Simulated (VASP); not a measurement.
Input of a VASP 6.6.1 run:

The input INCAR:

```
PREC = Accurate
ENCUT = 520
EDIFF = 1E-6
ISMEAR = -1
SIGMA = 0.01
LREAL = Auto
LASPH = T
NELM = 120
ALGO = Normal
ISIF = 2
LWAVE = F
LCHARG = F
GGA = PE
NELECT = 120.0
NBANDS = 82
GGA_COMPAT = F
```

Contents of KPOINTS:

```
regular mesh
0
Gamma
  1 1 1
```

File POSCAR:

```
BeAl15N15
1.0
    6.2595139128      0.0000000578      0.0000000000
   -3.1297570064      5.4208980350      0.0000000000
    0.0000000000      0.0000000000     10.0348065929
Al Be N
15 1 15
Direct
    0.3347751842      0.1678084637      0.1933169236
    0.3298765767      0.1720064209      0.7524968329
    0.1620196548      0.3403787095      0.9966404263
    0.3346892079      0.6638495469      0.2531419219
    0.1462211210      0.7847282805      0.5104470503
    0.3380726874      0.6677725219      0.7502644393
    0.1627355717      0.8250541151      0.9966577391
    0.8386137202      0.1676929341      0.2530730196
    0.7174879540      0.3560200417      0.5104649445
    0.8340397385      0.1638560425      0.7503572920
    0.6773448173      0.3397212533      0.9967739116
    0.8332118852      0.6690072995      0.2482953425
    0.6670452339      0.8351044501      0.5041090770
    0.8302676424      0.6720589099      0.7533673546
    0.6660218636      0.8361284532      1.0024285094
    0.1363254515      0.3655154689      0.5220173944
    0.1672918678      0.3355627649      0.1886154642
    0.3325060378      0.1698273107      0.9483495214
    0.1671199195      0.3340915676      0.6837904057
    0.3272655517      0.6528811656      0.4442255090
    0.1672570198      0.8281672678      0.1920078340
    0.3338892639      0.6702233525      0.9382372739
    0.1695371631      0.8382514760      0.6904560434
    0.8491217931      0.1747737916      0.4441994095
    0.6742901177      0.3349493015      0.1919539796
    0.8319432534      0.1683801430      0.9383820364
    0.6636446968      0.3327172652      0.6904600104
    0.8332490061      0.6687672417      0.4402074250
    0.6679418390      0.8342736883      0.1934460314
    0.8316138329      0.6707678255      0.9407699754
    0.6681513588      0.8339156853      0.6904816250
```

Potentials or basis: VASP PAW PBE potentials, release 64 (Al, Be, N).

The run is started by

```sh
$ cat potpaw_PBE.64/Al/POTCAR potpaw_PBE.64/Be/POTCAR potpaw_PBE.64/N/POTCAR > POTCAR
$ mpirun -np 1 vasp_gam > vasp.out
```

(1) Predict the largest force.

Results:

(1) 0.846 eV/Å.

Caveat: the k points lie up to 1.16 Å⁻¹ apart, too coarse for converged energies, forces and pressures; the cell carries a net charge on a neutralising background, which shifts energy and pressure.

The PBE single point behind this (31 atoms in its input) needed 1.9 min (wall time) on one MPI rank of Intel Xeon (Emerald Rapids). The host was shared with other jobs, which can slow a run.
